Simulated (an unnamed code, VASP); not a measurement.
# GdN in VASP and in the unnamed code

```xyz
2
Lattice="0.0000 2.4866 2.4866 2.4866 0.0000 2.4866 2.4866 2.4866 0.0000" Properties=species:S:1:pos:R:3 pbc="T T T"
Gd    2.4866    2.4866    2.4866
N     0.0000    0.0000    0.0000
```

Alike in both runs: task single point; functional r2SCAN; k mesh 12 × 12 × 12; occupations gaussian, width 0.05 eV; no spin polarisation.

|  | VASP | unnamed code |
| --- | --- | --- |
| version | VASP 6.6.1 | unnamed code |
| potentials or method | VASP PAW PBE potentials, release 64 (Gd, N) | scalar-relativistic, plane waves, PAW |
| plane-wave cutoff (eV) | 880 | 500 |
| valence electrons in the cell | 23 | 23 |

|  | VASP | unnamed code | unnamed code less VASP |
| --- | --- | --- | --- |
| gap on the k mesh at the Fermi level (eV) | none | none | - |
| pressure (GPa) | -4.7 | -2.7 | +2.01 |

VASP's potentials were made for PBE, not for r2SCAN. A gap of «none» marks a metal or a gap that the smearing closes. The unnamed code's warnings: look outside group.

Neither program's run includes spin-orbit coupling.

Time and hardware:

- unnamed code: 19 s of wall time on 2 threads of an Intel Xeon Platinum 8559C (Emerald Rapids), started by `dft run input.yaml --threads 2 --pin off --max-ram 3072MiB --backend cpu --events-out ev --progress --plain --runs-dir out`.

Each time is that of a single run on a shared host, so it is rough. A run may also have computed things that aren't shown. The unnamed code was a development build.
